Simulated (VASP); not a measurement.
Runs of VASP 6.6.1 on Fe. The structure is cubic, space group Im-3m (No. 229). Conventional cell: a = 2.886 Å, b = 2.886 Å, c = 2.886 Å, α = 90.00°, β = 90.00°, γ = 90.00°. Fe (site symmetry m-3m) has 14 Fe at 2.50 to 2.89 Å within 3.3 Å. 

```csv
fixed moment (μB),pressure (GPa),moment (μB)
2.1,-20.8,2.10
2.8,-5.1,2.80
1.4,-28.6,1.40
4.2,(a),4.20
```

Alike in all rows: task single point; level PBEsol; potentials or basis VASP PAW PBE potentials, release 64 (Fe); spin collinear, ferromagnetic start; cell as given; k mesh 14 × 14 × 14; cutoff (eV) 600; smearing fermi-dirac 0.1 eV.

Problem. Fill in the values left out.

Solution. (a) 55.3.

Caveats: the PAW data sets were made with another functional, which shifts forces and pressure a little; the total moment is fixed, so each spin has its own Fermi level and the state may be an excited one; the cell stands under tension (at least some runs); the cell stands under pressure (at least some runs).

Run times: 4 timed runs behind this (PBEsol single point) took 30 to 45 s of wall time each, on one MPI rank of various AMD EPYC and Intel Xeon processors. Launch command: `mpirun -np 1 vasp_std > vasp.out`. The hosts were shared with other jobs.
